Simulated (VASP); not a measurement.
**Ba: relaxation of cell and atoms with RPBE**

Crystal: Ba.

```
Ba
1.0
     0.00000    3.23267    3.23267
     3.23267    0.00000    3.23267
     3.23267    3.23267    0.00000
Ba
1
Direct
  0.00000 0.00000 0.00000
```

This isn't the form of Ba at room conditions, which is bcc.

- Program: VASP 6.6.1
- Task: relaxation of cell and atoms
- Functional: RPBE
- Potentials or basis: VASP PAW PBE potentials, release 64 (Ba_sv)
- Cutoff: 600 eV
- k mesh: 7 × 7 × 7
- Occupations: fermi-dirac, width 0.05 eV
- Spin: no spin polarisation
- Dipole correction: no
- Further INCAR settings: ALGO = Normal; EDIFF = 1e-06; IBRION = 2; EDIFFG = -0.02; NSW = 80; ISIF = 3

```
Relaxed volume                        : 70.43 Å³/atom
Relaxed cell                          : a = 4.635 Å, b = 4.635 Å, c = 4.635 Å, α = 60.00°, β = 60.00°, γ = 60.00°
Space group after relaxing (to 0.1 Å) : Fm-3m (No. 225)
Energy gained by relaxing             : 2.6 meV/atom
Ionic steps                           : 3
Pressure after relaxing               : 0.0 GPa
```

The path:
```tsv
step	energy change (eV)	largest force (eV/Å)	pressure (GPa)	volume (Å³)
1	0.0000	0.0000	0.33	67.56
2	-0.0020	0.0000	0.15	68.92
3	-0.0026	0.0000	-0.02	70.43
```

Final structure:
```
CELL_PARAMETERS angstrom
0.00000 3.27770 3.27770
3.27770 0.00000 3.27770
3.27770 3.27770 0.00000
ATOMIC_POSITIONS crystal
Ba 0.00000 0.00000 0.00000
```

Levels at points of the mesh, in eV from the Fermi level:
| k point | band 2 | band 3 | band 4 | band 5 | band 6 | band 7 | band 8 | band 9 |
| --- | --- | --- | --- | --- | --- | --- | --- | --- |
| (0.00, 0.00, 0.00) | -14.17 | -14.17 | -14.17 | -2.72 | 1.67 | 1.67 | 1.67 | 3.04 |

Wall time 23 s on 1 thread of Intel(R) Xeon(R) 6975P-C (Granite Rapids), with other jobs on the host, peak memory 0.24 GiB.

Caveat: the PAW data sets were made with another functional, which shifts forces and pressure a little; spin-orbit coupling is left out, which moves the levels of the heavy elements.
